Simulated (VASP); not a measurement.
# Al15SiN16 (a cell with a defect) in VASP: single point with PBE

Aim: the single point of Al15SiN16 (a cell with a defect) with PBE.

Everything below comes from runs of VASP 6.6.1. Logs are shortened: lines on timing, memory, paths and dates and some standing lists are left out, and cuts for length are marked.

**1. The cell of the first run**

The cell holds a defect, 32 atoms: a = 6.260 Å, b = 6.260 Å, c = 10.035 Å, α = 90.00°, β = 90.00°, γ = 120.00°.

**2. Single point, PBE, collinear spin**

The input, INCAR:

```
SYSTEM = Al15SiN16
ALGO = Normal ; EDIFF = 1E-6
ENCUT = 520 ; GGA = PE
GGA_COMPAT = .False. ; ISIF = 2
ISMEAR = -1 ; ISPIN = 2
LASPH = .True. ; LCHARG = .False.
LORBIT = 11 ; LREAL = Auto
LWAVE = .False. ; MAGMOM = 0.01 0 0 0.01 0.01 0 0 0.01 0.01 0 0 0.01 0 0 0 0.05 0.05 0 0 0.01 0.04 0.02 0 0 0.04 0.02 0 0 0 0.02 0.02 0
NBANDS = 90 ; NELM = 200
NUPDOWN = 1.0 ; PREC = Accurate
SIGMA = 0.01
```

The input, KPOINTS:

```
k-points
0
Gamma
  1 1 1
  0 0 0
```

The input, POSCAR:

```
Al15SiN16
1.0
    6.2595139128      0.0000000578      0.0000000000
   -3.1297570064      5.4208980350      0.0000000000
    0.0000000000      0.0000000000     10.0348065929
Al Si N
15 1 16
Direct
    0.3386686852      0.1608458873      0.2524803935
    0.3350899457      0.1652169832      0.7492309415
    0.1665609400      0.3337176244      1.0050813804
    0.3374582684      0.6776172600      0.2524566947
    0.1692602225      0.8327928891      0.4974706206
    0.3359822032      0.6690280390      0.7499750075
    0.1652652121      0.8333964669      0.9977721119
    0.8219390257      0.1623635590      0.2525953067
    0.6665071853      0.3303842455      0.4972793184
    0.8312395624      0.1647051408      0.7498630710
    0.6664543389      0.3348202893      0.9976855351
    0.8325140046      0.6671756725      0.2457790805
    0.6697397673      0.8302556679      0.4998590463
    0.8345581216      0.6651996171      0.7481646792
    0.6674526788      0.8326224834      0.9990989931
    0.1677110470      0.3323941453      0.5062254340
    0.3209112428      0.1776547763      0.4472595842
    0.1672951897      0.3324722737      0.1943183394
    0.3308017739      0.1689359625      0.9373153837
    0.1680728359      0.3323805940      0.6843417182
    0.3237168728      0.6426543344      0.4488879712
    0.1611901327      0.8298732689      0.1854156667
    0.3317473345      0.6667262282      0.9383299591
    0.1695140781      0.8319340474      0.6875196208
    0.8571301608      0.1769240269      0.4488344906
    0.6693558200      0.3383640686      0.1853096250
    0.8336642598      0.1685525068      0.9382549961
    0.6677441475      0.3305882994      0.6873810963
    0.8339551776      0.6657002210      0.4377459521
    0.6690101477      0.8310507567      0.1880189513
    0.8323090353      0.6677047081      0.9356953062
    0.6693789070      0.8316367843      0.6886954811
```

Potentials or basis: VASP PAW PBE potentials, release 64 (Al, Si, N).

On the command line:

```
$ cat potpaw_PBE.64/Al/POTCAR potpaw_PBE.64/Si/POTCAR potpaw_PBE.64/N/POTCAR > POTCAR
$ mpirun -np 1 vasp_gam > vasp.out
```

OUTCAR:

```text
SYSTEM = Al15SiN16
   EDIFF = 1E-6
   ENCUT = 520
   GGA = PE
   ISIF = 2
   ISMEAR = -1
   ISPIN = 2
   LASPH = .True.
   LORBIT = 11
   LREAL = Auto
   NELM = 200
   NUPDOWN = 1.0
   PREC = Accurate

 ion  position               nearest neighbor table
   1  0.339  0.161  0.252-  26 1.92  22 1.92  18 1.95  17 1.96   8 3.02   4 3.02   9 3.03   5 3.03
                             3 3.11   7 3.11  11 3.11  12 3.13  12 3.13  16 3.15   4 3.24   8 3.24
   2  0.335  0.165  0.749-  19 1.89  28 1.91  24 1.91  20 1.93  16 3.04  11 3.07   7 3.08   9 3.10
                             5 3.10  10 3.11   6 3.11  14 3.13  14 3.13   6 3.15   3 3.15  10 3.15
   3  0.167  0.334  0.005-  18 1.90  19 1.91  27 1.93  23 1.93   4 3.10   8 3.11   1 3.11  11 3.13
                             7 3.13  15 3.13  15 3.13   7 3.13  11 3.13   6 3.14  10 3.14   2 3.15
   4  0.337  0.678  0.252-  22 1.91  30 1.91  18 1.96  21 1.98   5 3.02   1 3.02   8 3.03  13 3.07
                             3 3.10  15 3.11   7 3.11  12 3.13  12 3.13  16 3.16   8 3.23   1 3.24
   5  0.169  0.833  0.497-  24 1.91  29 1.91  21 1.93  17 1.94   4 3.02   1 3.03  14 3.10   2 3.10
                             6 3.10   9 3.11  12 3.12  13 3.12  16 3.13  16 3.13  13 3.14   9 3.15
   6  0.336  0.669  0.750-  23 1.89  24 1.89  32 1.91  20 1.94  16 3.05  15 3.08   7 3.08  13 3.09
                            10 3.10   5 3.10   2 3.11  14 3.13  14 3.13   3 3.14   2 3.15  10 3.16
   7  0.165  0.833  0.998-  22 1.88  23 1.90  31 1.91  19 1.92  12 3.07   2 3.08   6 3.08  14 3.08
                             1 3.11  15 3.11   4 3.11  11 3.12   3 3.13   3 3.13  11 3.14  15 3.15
   8  0.822  0.162  0.253-  26 1.91  30 1.91  18 1.96  25 1.98   9 3.02   1 3.02   4 3.03  13 3.07
                             3 3.11  15 3.11  11 3.12  12 3.13  12 3.13  16 3.16   4 3.23   1 3.24
   9  0.667  0.330  0.497-  28 1.91  29 1.91  25 1.93  17 1.94   8 3.02   1 3.03   2 3.10  14 3.10
[... 17 lines left out ...]
  19  0.331  0.169  0.937-   2 1.89   3 1.91   7 1.92  11 1.92
  20  0.168  0.332  0.684-  16 1.79   2 1.93   6 1.94  10 1.94
  21  0.324  0.643  0.449-  16 1.78   5 1.93  13 1.95   4 1.98
  22  0.161  0.830  0.185-  12 1.88   7 1.88   4 1.91   1 1.92
[... 8 lines left out ...]
  31  0.832  0.668  0.936-  14 1.88  15 1.90  11 1.91   7 1.91
  32  0.669  0.832  0.689-  14 1.89  13 1.89  10 1.91   6 1.91

  LATTYP: Found a hexagonal cell.
 ALAT       =     6.2595139128
 C/A-ratio  =     1.6031287306

  Lattice vectors:

 A1 = (   6.2595139128,   0.0000000578,   0.0000000000)
 A2 = (  -3.1297570064,   5.4208980350,   0.0000000000)
 A3 = (   0.0000000000,   0.0000000000,  10.0348065929)

Analysis of symmetry for initial positions (statically):
=====================================================================
 Subroutine PRICEL returns:
 Original cell was already a primitive cell.

 Routine SETGRP: Setting up the symmetry group for a
 hexagonal supercell.

 Subroutine GETGRP returns: Found  1 space group operations
 (whereof  1 operations were pure point group operations)
 out of a pool of 24 trial point group operations.

The static configuration has the point symmetry C_1 .

Analysis of symmetry for dynamics (positions and initial velocities):
=====================================================================
 Subroutine PRICEL returns:
 Original cell was already a primitive cell.

 Routine SETGRP: Setting up the symmetry group for a
 hexagonal supercell.

 Subroutine GETGRP returns: Found  1 space group operations
 (whereof  1 operations were pure point group operations)
 out of a pool of 24 trial point group operations.

The dynamic configuration has the point symmetry C_1 .

Analysis of structural, dynamic, and magnetic symmetry:
=====================================================================
 Subroutine PRICEL returns:
 Original cell was already a primitive cell.

 Routine SETGRP: Setting up the symmetry group for a
 hexagonal supercell.

 Subroutine GETGRP returns: Found  1 space group operations
 (whereof  1 operations were pure point group operations)
 out of a pool of 24 trial point group operations.

The overall configuration has the point symmetry C_1 .

 Subroutine INISYM returns: Found  1 space group operations
 (whereof  1 operations are pure point group operations),
 and found     1 'primitive' translations

----------------------------------------------------------------------------------------

                                     Primitive cell
[... 116 lines left out ...]
   NGXF,Y,Z  is equivalent  to a cutoff of  25.50, 25.50, 26.51 a.u.
 SYSTEM =  Al15SiN16
   PREC   = accura    normal or accurate (medium, high low for compatibility)
   ISTART =      0    job   : 0-new  1-cont  2-samecut
   ICHARG =      2    charge: 1-file 2-atom 10-const
   ISPIN  =      2    spin polarized calculation?
   LNONCOLLINEAR =      F non collinear calculations
   LSORBIT =      F    spin-orbit coupling
   LASPH  =      T    aspherical Exc in radial PAW
   ENCUT  =  520.0 eV  38.22 Ry    6.18 a.u.  11.64 11.64 18.66*2*pi/ulx,y,z
   NELM   =    200;   NELMIN=  2; NELMDL= -5     # of ELM steps
   EDIFF  = 0.1E-05   stopping-criterion for ELM
   LREAL  =      T    real-space projection
   EDIFFG = 0.1E-04   stopping-criterion for IOM
   NSW    =      0    number of steps for IOM
   IBRION =     -1    ionic relax: 0-MD 1-quasi-New 2-CG
   NFREE  =      0    steps in history (QN), initial steepest desc. (CG)
   ISIF   =      2    stress and relaxation
   ISYM   =      2    0-nonsym 1-usesym 2-fastsym
   POTIM  = 0.5000    time-step for ionic-motion
   TEBEG  =    0.0;   TEEND  =   0.0 temperature during run
   PSTRESS=    0.0 pullay stress
   NELECT =     129.0000    total number of electrons
   NUPDOWN=       1.0000    fix difference up-down
   EMIN   =  10.00;   EMAX   =-10.00  energy-range for DOS
   EFERMI =   0.00;   METHOD = LEGACY
   ISMEAR =    -1;   SIGMA  =   0.01  broadening in eV -4-tet -1-fermi 0-gaus
   EFERMI_NEDOS =   21; number of points for ismear=-14 and -15
   IALGO  =     38    algorithm
   IMIX   =      4    mixing-type and parameters
     AMIX     =   0.40;   BMIX     =  1.00
     AMIX_MAG =   1.60;   BMIX_MAG =  1.00
  volume/ion in A,a.u.               =      10.64        71.81
  Fermi-wavevector in a.u.,A,eV,Ry     =   1.184580  2.238532 19.092105  1.403230
  Thomas-Fermi vector in A             =   2.320791
   LORBIT       =     11    0 simple, 1 ext, 2 COOP (PROOUT), +10 PAW based schemes
   GGA     = PE    functional components
   LHFCALC =     F    Hartree Fock is set to
   AEXX    =    0.0000 exact exchange contribution
   IVDW    =     0    specifies the selected vdW correction
   LEPSILON=     F    determine dielectric tensor
   LRPA    =     F    only Hartree local field effects (RPA)
 spin polarized calculation
  energy-cutoff  :      520.00
  volume of cell :      340.50
 maximum number of plane-waves:      4582
 NGX is ok and might be reduce to    48

 number of electron     129.0000002 magnetization       1.0000022

 Free energy of the ion-electron system (eV)
  ---------------------------------------------------
  ext. energy  EPLUGINS =         0.00000000
  ---------------------------------------------------
  free energy    TOTEN  =      -227.47255895 eV

  energy without entropy =     -227.47255895  energy(sigma->0) =     -227.47255895

 E-fermi :   6.4326     XC(G=0): -10.8096

 val. band max:        9.2706473175   @ k =   0.0000   0.0000   0.0000
 cond. band min:       9.9866855459   @ k =   0.0000   0.0000   0.0000
 fundamental gap:      0.7160382284
 Fermi energy:         9.5850353519

 spin component 1

 k-point     1 :       0.0000    0.0000    0.0000
  band No.  band energies     occupation
      1      -9.3689      1.00000
      2      -8.2901      1.00000
      3      -8.0779      1.00000
      4      -7.3147      1.00000
      5      -7.2813      1.00000
      6      -7.2602      1.00000
[... 68 lines left out ...]
     75      11.7205      0.00000
     76      11.9939      0.00000
 Fermi energy:         6.4326228848

 spin component 2

 k-point     1 :       0.0000    0.0000    0.0000
  band No.  band energies     occupation
      1      -9.3107      1.00000
      2      -8.2590      1.00000
      3      -8.0436      1.00000
      4      -7.2997      1.00000
      5      -7.2206      1.00000
      6      -7.2007      1.00000
[... 68 lines left out ...]
     75      11.7791      0.00000
     76      12.0166      0.00000
 [bands above 76 left out]

------------------------ aborting loop because EDIFF is reached ----------------------------------------

  FORCE on cell =-STRESS in cart. coord.  units (eV):
  Direction    XX          YY          ZZ          XY          YZ          ZX
  --------------------------------------------------------------------------------------
  -------------------------------------------------------------------------------------
  Total       10.8909872      9.4341919    -13.5131682     -1.2675259     -0.0472458      0.0419659
  in kB       51.2456461     44.3909493    -63.5838629     -5.9641226     -0.2223070      0.1974631
  external PRESSURE =      10.6842442 kB  Pullay stress =       0.0000000 kB

 VOLUME and BASIS-vectors are now :
 -----------------------------------------------------------------------------
  energy-cutoff  :      520.00
  volume of cell :      340.50
      direct lattice vectors                 reciprocal lattice vectors
     6.259513913  0.000000058  0.000000000     0.159756813  0.092235641  0.000000000
    -3.129757006  5.420898035  0.000000000    -0.000000002  0.184471279  0.000000000
     0.000000000  0.000000000 10.034806593     0.000000000  0.000000000  0.099653141

 POSITION                                       TOTAL-FORCE (eV/Angst)
 -----------------------------------------------------------------------------------
      1.61649      0.87193      2.53359        -0.550458      0.309523     -0.529603
      1.58041      0.89562      7.51839         0.187850     -0.146243     -0.491358
     -0.00186      1.80905      0.05099        -0.122030      0.053408     -0.508574
     -0.00845      3.67329      2.53335         0.179953     -0.727254     -0.393124
     -1.54695      4.51449      4.99202         0.162709      0.091302     -0.070455
      0.00919      3.62673      7.52585         0.090707      0.066218     -0.502396
[... 24 lines left out ...]
      3.12010      3.61956      9.38952         0.143371     -0.091272      0.537671
      1.58717      4.50822      6.91093        -0.142911      0.051069      0.496921
 -----------------------------------------------------------------------------------
    total drift:                                0.000369     -0.007384      0.016586

  FREE ENERGIE OF THE ION-ELECTRON SYSTEM (eV)
  ---------------------------------------------------
  free  energy   TOTEN  =      -227.4725589542 eV

  energy  without entropy=     -227.4725589541  energy(sigma->0) =     -227.47255895

 total charge

# of ion       s       p       d       tot
------------------------------------------
    1        0.332   0.418   0.000   0.750
    2        0.343   0.435   0.000   0.777
    3        0.343   0.432   0.000   0.774
    4        0.331   0.417   0.000   0.748
    5        0.333   0.424   0.000   0.757
    6        0.343   0.434   0.000   0.777
[... 24 lines left out ...]
   31        1.204   2.677   0.000   3.882
   32        1.197   2.681   0.000   3.878
--------------------------------------------------
tot         25.014  50.114   0.000  75.128

 magnetization (x)

# of ion       s       p       d       tot
------------------------------------------
    1        0.001   0.007   0.000   0.008
    2        0.000   0.000   0.000   0.000
    3        0.000  -0.000   0.000  -0.000
    4        0.001   0.007   0.000   0.008
    5        0.004   0.004   0.000   0.008
    6        0.000   0.000   0.000   0.000
[... 24 lines left out ...]
   31        0.013   0.002   0.000   0.015
   32        0.004  -0.001   0.000   0.003
--------------------------------------------------
tot          0.281   0.078   0.000   0.359
```

It used 130 s of CPU time on 1 thread of Intel(R) Xeon(R) Processor (Emerald Rapids), on a shared host.

What came out:

```
Free energy                                           : -227.4726 eV
Pressure                                              : 1.1 GPa
Largest force                                         : 1.013 eV/Å
Net moment                                            : 1.00 μB per cell
Site moments                                          : Al +0.01, +0.00, -0.00 (each value once); Si +0.08; N +0.04, -0.00, +0.00, +0.01, +0.02 (each value once) μB
Valence electrons inside the program's atomic spheres : Al 0.75, 0.78, 0.77, 0.76, 0.80, 0.79 (each value once); Si 1.62; N 3.88, 3.83, 3.87, 3.89 (each value once)
```

Forces in eV/Å, atoms in the order of the input:
```
Al  -0.550  0.310 -0.530
Al   0.188 -0.146 -0.491
Al  -0.122  0.053 -0.509
Al   0.180 -0.727 -0.393
Al   0.163  0.091 -0.070
Al   0.091  0.066 -0.502
Al  -0.164 -0.022 -0.617
Al   0.720  0.220 -0.414
Al  -0.005 -0.189 -0.065
Al   0.012 -0.123 -0.485
Al  -0.042  0.133 -0.607
Al   0.130 -0.083 -0.332
Al  -0.487  0.303 -0.305
Al   0.094 -0.019 -0.504
Al  -0.068  0.059 -0.611
Si  -0.147  0.058 -0.667
N    0.091 -0.011  0.267
N   -0.131  0.077  0.367
N    0.210 -0.107  0.576
N   -0.077  0.044 -0.012
N    0.009 -0.054  0.118
N    0.258  0.268  0.937
N    0.179 -0.043  0.553
N   -0.200  0.099  0.484
N    0.087 -0.009  0.134
N   -0.088 -0.341  0.950
N    0.097 -0.125  0.553
N   -0.178  0.124  0.484
N    0.212 -0.123 -0.001
N   -0.462  0.260  0.658
N    0.143 -0.091  0.538
N   -0.143  0.051  0.497
```

Caveat: the k points lie up to 1.16 Å⁻¹ apart, too coarse for converged energies, forces and pressures; the total moment is fixed, so each spin has its own Fermi level and the state may be an excited one.
